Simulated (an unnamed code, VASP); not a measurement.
## Two plane-wave programs on MgSe

```xyz
2
Lattice="0.0000 2.9358 2.9358 2.9358 0.0000 2.9358 2.9358 2.9358 0.0000" Properties=species:S:1:pos:R:3 pbc="T T T"
Mg    0.0000    0.0000    0.0000
Se    1.4679    1.4679    1.4679
```

Alike in both runs: functional LDA; k mesh 8 × 8 × 8; occupations gaussian, width 0.02 eV; no spin polarisation.

The unnamed code relaxed the structure, and its values are those at the end. VASP's run is a single point on that final structure, the one shown.

```csv
,VASP,unnamed code
version,VASP 6.6.1,unnamed code
potentials or method,"VASP PAW LDA potentials, release 64 (Mg, Se), cutoff 600 eV","scalar-relativistic, plane waves, PAW"
valence electrons in the cell,8,26
```

```csv
,VASP,unnamed code,unnamed code less VASP
gap on the k mesh at the Fermi level (eV),2.57,2.55,-0.018
least direct gap on the mesh (eV),2.57,2.55,-0.018
pressure (GPa),-0.2,0.0,+0.16
```

LDA's correlation is that of Perdew and Zunger in VASP and of Perdew and Wang (1992) in the unnamed code. VASP's potentials hold 8 valence electrons a cell and the unnamed code's 26, so a difference there can come from the potentials and not from the codes.

Time and hardware:

- unnamed code: 1.1 s of wall time on 4 threads of an AMD EPYC 9R45 (Zen 5), started by `dft run input.yaml --threads 4 --pin off --max-ram 10240MiB --backend cpu --events-out ev --progress --plain --runs-dir out`.

Each run was timed once on a shared host, so it is rough. The unnamed code's time covers its whole relaxation, of 4 steps. The unnamed code was a development build. These times show the scale of the cost.
